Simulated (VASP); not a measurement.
Set up this calculation in VASP 6.6.1, as the native input.

```
Task                   : relaxation of cell and atoms
Functional             : revPBE
Potentials or basis    : VASP PAW PBE potentials, release 64 (Au, Cu)
Cutoff                 : 600 eV
k mesh                 : 11 × 11 × 11
Occupations            : fermi-dirac, width 0.05 eV
Spin                   : no spin polarisation
Dipole correction      : no
Further INCAR settings : ALGO = Normal; EDIFF = 1e-07; IBRION = 2; EDIFFG = -0.01; NSW = 60; ISIF = 3
```

The structure of CuAu lies in POSCAR:

```
CuAu
1.0
    1.4430568479      0.8331492596      4.2561707609
   -1.4430568479      0.8331492596      4.2561707609
    0.0000000000     -1.6662985192      4.2561707609
Au Cu
1 1
Direct
    0.0000000000      0.0000000000      0.0000000000
    0.5000000000      0.5000000000      0.5000000000
```

The input as run:

INCAR

```
SYSTEM = CuAu
PREC = Accurate
ENCUT = 600
EDIFF = 1E-7
ISMEAR = -1
SIGMA = 0.05
LREAL = .FALSE.
LASPH = .TRUE.
NELM = 60
ALGO = Normal
ISIF = 3
LWAVE = .FALSE.
LCHARG = .FALSE.
GGA = RE
IBRION = 2
NSW = 60
EDIFFG = -0.01
```

KPOINTS

```
Automatic mesh
0
G
  11 11 11
  0 0 0
```

Potentials or basis: VASP PAW PBE potentials, release 64 (Au, Cu).

Launch:

```console
$ cat potpaw_PBE.64/Au/POTCAR potpaw_PBE.64/Cu/POTCAR > POTCAR
$ mpirun -np 1 vasp_std > vasp.out
```

Results of the run:

```yaml
Relaxed_volume: 15.64 Å³/atom
Relaxed_cell: a = 4.709 Å, b = 4.709 Å, c = 4.709 Å, α = 35.38°, β = 35.38°, γ = 35.38°
Space_group_after_relaxing_to_0.1_Å: R-3m (No. 166)
Energy_gained_by_relaxing: 6.4 meV/atom
Ionic_steps: 7
Pressure_after_relaxing: 0.0 GPa
Band_gap_on_the_k_mesh: zero (bands 11 and 12 overlap by 4.23 eV)
```

Caveat: the PAW data sets were made with another functional, which shifts forces and pressure a little; spin-orbit coupling is left out, which moves the levels of the heavy elements.

Wall time 11 min on 1 thread of Intel(R) Xeon(R) Platinum 8259CL CPU @ 2.50GHz (Skylake/Cascade Lake) (shared host), peak memory 0.33 GiB.
